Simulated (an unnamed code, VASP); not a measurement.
# SrB: VASP beside the unnamed code

```
CELL_PARAMETERS angstrom
5.24317 0.00000 0.00000
0.00000 5.24317 0.00000
0.00000 0.00000 5.24317
ATOMIC_POSITIONS crystal
Sr 0.13400 0.13400 0.13400
Sr 0.36600 0.86600 0.63400
Sr 0.63400 0.36600 0.86600
Sr 0.86600 0.63400 0.36600
B 0.84450 0.84450 0.84450
B 0.65550 0.15550 0.34450
B 0.34450 0.65550 0.15550
B 0.15550 0.34450 0.65550
```

Alike in both runs: task relaxation of cell and atoms; functional PBE; k mesh 4 × 4 × 4; occupations gaussian, width 0.1 eV; no spin polarisation.

|  | VASP | unnamed code |
| --- | --- | --- |
| version | VASP 6.6.1 | unnamed code |
| potentials or method | VASP PAW PBE potentials, release 64 (Sr_sv, B), cutoff 600 eV | scalar-relativistic, plane waves, PAW |
| valence electrons in the cell | 52 | 52 |

```tsv
	VASP	unnamed code	unnamed code less VASP
gap on the k mesh at the Fermi level, each at its own relaxed structure (eV)	none	none	-
relaxed volume (Å³/atom)	23.02	22.95	-0.066
relaxed cell length with the largest relative difference (Å)	5.689	5.684	-0.0055
```

A gap of «none» marks a metal or a gap that the smearing closes.

Noted on VASP's run: the volume moved by over 15 %.

How long it took:

- unnamed code: 40 s of wall time on 1 thread of an Arm Neoverse V2, started by `dft run input.yaml --threads 1 --pin off --max-ram 2560MiB --backend cpu --events-out ev --progress --plain --runs-dir out`.

Each time is that of a single run on a host shared with other jobs, which can slow it. The unnamed code's time covers its whole relaxation, of 8 steps. The unnamed code was a development build.
